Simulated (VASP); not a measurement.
Write the native input for VASP 6.6.1 that does the following.

```yaml
Task: single point
Functional: PBE
Potentials_or_basis: VASP PAW PBE potentials, release 64 (Dy_3, Be, Se), 4f in core
Cutoff: 600 eV
k_mesh: 6 × 6 × 4
Occupations: gaussian, width 0.1 eV
Spin: no spin polarisation
Dipole_correction: no
Further_INCAR_settings: ALGO = Normal; EDIFF = 1e-06; NBANDS = 28
```

The structure of Dy3Be2Se lies in POSCAR:

```
Dy3Be2Se
1.0
    5.0551334112      0.0000000000      0.0000000000
   -2.5275667056      4.3778739536      0.0000000000
    0.0000000000      0.0000000000      5.6554127826
Dy Be Se
3 2 1
Direct
    0.3333333333      0.6666666667      0.0000000000
    0.6666666667      0.3333333333      0.0000000000
    0.0000000000      0.0000000000      0.5000000000
    0.3333333333      0.6666666667      0.5000000000
    0.6666666667      0.3333333333      0.5000000000
    0.0000000000      0.0000000000      0.0000000000
```

The cell was generated, and may not be a known phase.

The input as run:

INCAR

```
SYSTEM = Dy3Be2Se
PREC = Accurate
ENCUT = 600
EDIFF = 1E-6
ISMEAR = 0
SIGMA = 0.1
LREAL = .FALSE.
LASPH = .TRUE.
NELM = 200
ALGO = Normal
ISIF = 2
LWAVE = .FALSE.
LCHARG = .FALSE.
GGA = PE
NBANDS = 28
GGA_COMPAT = .FALSE.
LMAXMIX = 6
```

KPOINTS

```
regular mesh
0
G
  6 6 4
  0 0 0
```

Potentials or basis: VASP PAW PBE potentials, release 64 (Dy_3, Be, Se), 4f in core.

The run is started by

```sh
$ cat potpaw_PBE.64/Dy_3/POTCAR potpaw_PBE.64/Be/POTCAR potpaw_PBE.64/Se/POTCAR > POTCAR
$ mpirun -np 1 vasp_std > vasp.out
```

It gave:

```yaml
Pressure: 0.4 GPa
Band_gap_on_the_k_mesh: zero (an odd number of electrons rules out a gap without spin polarisation)
```

Caveat: spin-orbit coupling is left out, which moves the levels of the heavy elements; the 4f electrons are frozen in the core, so they carry no moment and show no levels; the run has no spin polarisation.

It took 69 s on 1 thread of Intel(R) Xeon(R) 6975P-C (Granite Rapids), with other jobs on the host, peak memory 0.31 GiB.
